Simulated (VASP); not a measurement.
# CdSe (Imm2) in VASP: relaxation of the atoms with PBEsol

Aim: the relaxation of the atoms of CdSe with PBEsol.

Program: VASP 6.6.1. These are calculated values, not measurements. Logs are shortened: lines on timing, memory, paths and dates and some standing lists are left out, and cuts for length are marked.

## Step 1: The cell of the first run

It takes space group Imm2 (No. 44, orthorhombic). Conventional cell: a = 4.266 Å, b = 4.344 Å, c = 6.143 Å, α = 90.00°, β = 90.00°, γ = 90.00°. Cd (site symmetry mm2) has 4 Se at 2.64 to 2.65 Å within 3.5 Å. Se (site symmetry mm2) has 4 Cd at 2.64 to 2.65 Å within 3.5 Å.

## Step 2: Relaxation of the atoms, PBEsol (strained cell)

Input file INCAR:

```
PREC = Accurate
ENCUT = 450
EDIFF = 1E-7
ISMEAR = 0
SIGMA = 0.02
LREAL = F
LASPH = T
NELM = 120
ALGO = Normal
ISIF = 2
LWAVE = F
LCHARG = F
GGA = PS
IBRION = 2
NSW = 60
EDIFFG = -0.002
GGA_COMPAT = F
NELMIN = 4
```

Input file KPOINTS:

```
regular mesh
0
Gamma
  8 8 8
```

Input file POSCAR:

```
CdSe
1.0
   -0.0273517782      3.0441321099      3.0714838881
    3.0441321099     -0.0273517782      3.0714838881
    3.0167803317      3.0167803317      0.0000000000
Cd Se
1 1
Direct
   -0.0016171502     -0.0016171502      0.0016171502
    0.2516171502      0.2516171502      0.2483828498
```

Potentials or basis: VASP PAW PBE potentials, release 64 (Cd, Se).

On the command line:

```sh
> cat potpaw_PBE.64/Cd/POTCAR potpaw_PBE.64/Se/POTCAR > POTCAR
> mpirun -np 1 vasp_std > vasp.out
```

OUTCAR:

```text
PREC = Accurate
   ENCUT = 450
   EDIFF = 1E-7
   ISMEAR = 0
   LREAL = F
   LASPH = T
   NELM = 120
   ISIF = 2
   GGA = PS
   IBRION = 2
   NSW = 60
   EDIFFG = -0.002
   NELMIN = 4

 ion  position               nearest neighbor table
   1  0.998  0.998  0.002-   2 2.64   2 2.64   2 2.65   2 2.65
   2  0.252  0.252  0.248-   1 2.64   1 2.64   1 2.65   1 2.65

  LATTYP: Found a body centered orthorhombic cell.
 ALAT       =     4.2663716598
 B/A-ratio  =     1.0181330924
 C/A-ratio  =     1.4398576275

  Lattice vectors:

 A1 = (   0.0273517782,  -3.0441321099,  -3.0714838881)
 A2 = (  -0.0273517782,   3.0441321099,  -3.0714838881)
 A3 = (   3.0441321099,  -0.0273517782,   3.0714838881)

Analysis of symmetry for initial positions (statically):
=====================================================================
 Subroutine PRICEL returns:
 Original cell was already a primitive cell.

 Routine SETGRP: Setting up the symmetry group for a
 body centered orthorhombic supercell.

 Subroutine GETGRP returns: Found  4 space group operations
 (whereof  4 operations were pure point group operations)
 out of a pool of  8 trial point group operations.

The static configuration has the point symmetry C_2v.

Analysis of symmetry for dynamics (positions and initial velocities):
=====================================================================
 Subroutine PRICEL returns:
 Original cell was already a primitive cell.

 Routine SETGRP: Setting up the symmetry group for a
 body centered orthorhombic supercell.

 Subroutine GETGRP returns: Found  4 space group operations
 (whereof  4 operations were pure point group operations)
 out of a pool of  8 trial point group operations.

The dynamic configuration has the point symmetry C_2v.

 Subroutine INISYM returns: Found  4 space group operations
 (whereof  4 operations are pure point group operations),
 and found     1 'primitive' translations

----------------------------------------------------------------------------------------

                                     Primitive cell

  volume of cell :      56.9207

  direct lattice vectors                    reciprocal lattice vectors
    -0.027351778  3.044132110  3.071483888    -0.162787766  0.162787766  0.162787766
     3.044132110 -0.027351778  3.071483888     0.162787766 -0.162787766  0.162787766
     3.016780332  3.016780332  0.000000000     0.165739611  0.165739611 -0.162787766

  length of vectors
     4.324523291  4.324523291  4.266371660     0.281956681  0.281956681  0.285375357

  position of ions in fractional coordinates (direct lattice)
     0.998382850  0.998382850  0.001617150
     0.251617150  0.251617150  0.248382850

  ion indices of the primitive-cell ions
   primitive index   ion index
                 1           1
                 2           2

----------------------------------------------------------------------------------------

 KPOINTS: regular mesh

Automatic generation of k-mesh.
 Grid dimensions read from file:
 generate k-points for:    8    8    8

 Generating k-lattice:

  Cartesian coordinates                     Fractional coordinates (reciprocal lattice)
    -0.020348471  0.020348471  0.020348471     0.125000000  0.000000000  0.000000000
     0.020348471 -0.020348471  0.020348471     0.000000000  0.125000000  0.000000000
     0.020717451  0.020717451 -0.020348471    -0.000000000 -0.000000000  0.125000000

  Length of vectors
     0.035244585  0.035244585  0.035671920

  Shift w.r.t. Gamma in fractional coordinates (k-lattice)
     0.000000000  0.000000000  0.000000000

 Subroutine IBZKPT returns following result:
 ===========================================

 Found     95 irreducible k-points:

 Following reciprocal coordinates:
            Coordinates               Weight
  0.000000  0.000000  0.000000      1.000000
  0.125000  0.000000  0.000000      4.000000
  0.250000  0.000000  0.000000      4.000000
  0.375000  0.000000  0.000000      4.000000
  0.500000  0.000000  0.000000      2.000000
  0.125000  0.125000  0.000000      2.000000
[... 16 lines left out ...]
  0.125000 -0.000000  0.125000      4.000000
  0.250000 -0.000000  0.125000      8.000000
 [... further k-points ...]
   k-points           NKPTS =     95   k-points in BZ     NKDIM =     95   number of bands    NBANDS=     13
   number of dos      NEDOS =    301   number of ions     NIONS =      2
   total plane-waves  NPLWV =  27000
   dimension x,y,z NGX =    30 NGY =   30 NGZ =   30
   dimension x,y,z NGXF=    60 NGYF=   60 NGZF=   60
   ions per type =               1   1
   NGX,Y,Z   is equivalent  to a cutoff of  11.53, 11.53, 11.69 a.u.
   NGXF,Y,Z  is equivalent  to a cutoff of  23.07, 23.07, 23.38 a.u.
 SYSTEM =  unknown system
   PREC   = accura    normal or accurate (medium, high low for compatibility)
   ISTART =      0    job   : 0-new  1-cont  2-samecut
   ICHARG =      2    charge: 1-file 2-atom 10-const
   ISPIN  =      1    spin polarized calculation?
   LNONCOLLINEAR =      F non collinear calculations
   LSORBIT =      F    spin-orbit coupling
   LASPH  =      T    aspherical Exc in radial PAW
   ENCUT  =  450.0 eV  33.07 Ry    5.75 a.u.   7.48  7.48  7.38*2*pi/ulx,y,z
   NELM   =    120;   NELMIN=  4; NELMDL= -5     # of ELM steps
   EDIFF  = 0.1E-06   stopping-criterion for ELM
   LREAL  =      F    real-space projection
   EDIFFG = -.2E-02   stopping-criterion for IOM
   NSW    =     60    number of steps for IOM
   IBRION =      2    ionic relax: 0-MD 1-quasi-New 2-CG
   NFREE  =      1    steps in history (QN), initial steepest desc. (CG)
   ISIF   =      2    stress and relaxation
   ISYM   =      2    0-nonsym 1-usesym 2-fastsym
   POTIM  = 0.5000    time-step for ionic-motion
   TEBEG  =    0.0;   TEEND  =   0.0 temperature during run
   PSTRESS=    0.0 pullay stress
   NELECT =      18.0000    total number of electrons
   NUPDOWN=      -1.0000    fix difference up-down
   EMIN   =  10.00;   EMAX   =-10.00  energy-range for DOS
   EFERMI =   0.00;   METHOD = LEGACY
   ISMEAR =     0;   SIGMA  =   0.02  broadening in eV -4-tet -1-fermi 0-gaus
   EFERMI_NEDOS =   21; number of points for ismear=-14 and -15
   IALGO  =     38    algorithm
   IMIX   =      4    mixing-type and parameters
     AMIX     =   0.40;   BMIX     =  1.00
     AMIX_MAG =   1.60;   BMIX_MAG =  1.00
  volume/ion in A,a.u.               =      28.46       192.06
  Fermi-wavevector in a.u.,A,eV,Ry     =   1.115344  2.107695 16.925550  1.243993
  Thomas-Fermi vector in A             =   2.251948
   LORBIT       =      0    0 simple, 1 ext, 2 COOP (PROOUT), +10 PAW based schemes
   GGA     = PS    functional components
   LHFCALC =     F    Hartree Fock is set to
   AEXX    =    0.0000 exact exchange contribution
   IVDW    =     0    specifies the selected vdW correction
   LEPSILON=     F    determine dielectric tensor
   LRPA    =     F    only Hartree local field effects (RPA)
 conjugate gradient relaxation of ions
 non-spin polarized calculation
 Gauss-broadening in eV      SIGMA  =   0.02
  energy-cutoff  :      450.00
  volume of cell :       56.92
 maximum number of plane-waves:      1257
 NGX is ok and might be reduce to    30

--------------------------------------- Ionic step        1  -------------------------------------------

 number of electron      18.0000005 magnetization

 Free energy of the ion-electron system (eV)
  ---------------------------------------------------
  ext. energy  EPLUGINS =         0.00000000
  ---------------------------------------------------
  free energy    TOTEN  =        -6.17513200 eV

  energy without entropy =       -6.17513200  energy(sigma->0) =       -6.17513200

------------------------ aborting loop because EDIFF is reached ----------------------------------------

  FORCE on cell =-STRESS in cart. coord.  units (eV):
  Direction    XX          YY          ZZ          XY          YZ          ZX
  --------------------------------------------------------------------------------------
  -------------------------------------------------------------------------------------
  Total       -0.1294323     -0.1294323     -0.1876723      0.1627543      0.0000000      0.0000000
  in kB       -3.6432017     -3.6432017     -5.2825142      4.5811316      0.0000000      0.0000000
  external PRESSURE =      -4.1896392 kB  Pullay stress =       0.0000000 kB
[... 57 lines left out ...]
  energy  without entropy=       -6.1751461171  energy(sigma->0) =       -6.17514612

--------------------------------------- Ionic step        3  -------------------------------------------

 number of electron      18.0000006 magnetization

 Free energy of the ion-electron system (eV)
  ---------------------------------------------------
  ext. energy  EPLUGINS =         0.00000000
  ---------------------------------------------------
  free energy    TOTEN  =        -6.17515232 eV

  energy without entropy =       -6.17515232  energy(sigma->0) =       -6.17515232

 E-fermi :   0.8873     XC(G=0):  -9.0458

 val. band max:        0.7694145207   @ k =   0.0000   0.0000   0.0000
 cond. band min:       1.1768620756   @ k =   0.0000   0.0000   0.0000
 fundamental gap:      0.4074475549
 Fermi energy:         0.8873402843

 k-point     1 :       0.0000    0.0000    0.0000
  band No.  band energies     occupation
      1     -11.8378      2.00000
      2      -7.1563      2.00000
      3      -7.1563      2.00000
      4      -7.1477      2.00000
      5      -6.7867      2.00000
      6      -6.7839      2.00000
      7       0.6891      2.00000
      8       0.6974      2.00000
      9       0.7694      2.00000
     10       1.1769      0.00000
     11       6.4757      0.00000
     12       6.5787      0.00000
     13       6.6761      0.00000
[... 353 lines left out ...]
 k-point    24 :       0.2500   -0.0000    0.1250
  band No.  band energies     occupation
      1     -11.6641      2.00000
      2      -7.0945      2.00000
      3      -7.0809      2.00000
      4      -7.0019      2.00000
      5      -6.7972      2.00000
      6      -6.7697      2.00000
      7      -1.6365      2.00000
      8       0.0457      2.00000
      9       0.1280      2.00000
     10       3.3638      0.00000
     11       5.6636      0.00000
     12       7.3362      0.00000
     13       7.5352      0.00000

 [... further k-points ...]
[... 5 lines left out ...]
  --------------------------------------------------------------------------------------
  -------------------------------------------------------------------------------------
  Total       -0.1294829     -0.1294829     -0.1880833      0.1451047      0.0000000      0.0000000
  in kB       -3.6446254     -3.6446254     -5.2940828      4.0843415      0.0000000      0.0000000
  external PRESSURE =      -4.1944445 kB  Pullay stress =       0.0000000 kB
[... 17 lines left out ...]
  FREE ENERGIE OF THE ION-ELECTRON SYSTEM (eV)
  ---------------------------------------------------
  free  energy   TOTEN  =        -6.1751523240 eV

  energy  without entropy=       -6.1751523240  energy(sigma->0) =       -6.17515232

 reached required accuracy - stopping structural energy minimisation
```

It took 2.6 min on 1 thread of Intel Xeon 8259CL, shared host; peak memory 0.21 GiB.

What came out:

| Item | Value |
| --- | --- |
| Free energy | -6.1752 eV |
| Energy gained by relaxing | 0.0 meV/atom |
| Ionic steps | 3 |
| Pressure after relaxing | -0.4 GPa |
| Band gap on the k mesh | 0.41 eV |

Final structure:
```
Cd Se
1.0
    -0.02735    3.04413    3.07148
     3.04413   -0.02735    3.07148
     3.01678    3.01678    0.00000
Cd Se
1 1
Direct
  0.99814 0.99814 0.00186
  0.25186 0.25186 0.24814
```

Levels at points of the mesh, in eV from the valence-band top:
| k point | band 7 | band 8 | band 9 | band 10 | band 11 | band 12 |
| --- | --- | --- | --- | --- | --- | --- |
| (0.00, 0.00, 0.00) | -0.08 | -0.07 | 0.00 | 0.41 | 5.71 | 5.81 |
| (0.50, 0.00, 0.00) | -4.45 | -0.82 | -0.72 | 2.28 | 6.32 | 6.40 |
| (0.50, 0.50, 0.00) | -4.16 | -1.94 | -1.79 | 2.96 | 3.69 | 8.82 |
| (0.00, 0.00, 0.50) | -4.41 | -0.82 | -0.81 | 2.17 | 6.23 | 6.29 |
| (0.50, 0.00, 0.50) | -4.11 | -1.91 | -1.89 | 2.96 | 3.59 | 8.88 |

Caveat: the cell differs from its parent crystal (strained cell); semilocal functionals underestimate gaps, and a narrow one can read as zero; the PAW data sets were made with another functional, which shifts forces and pressure a little.
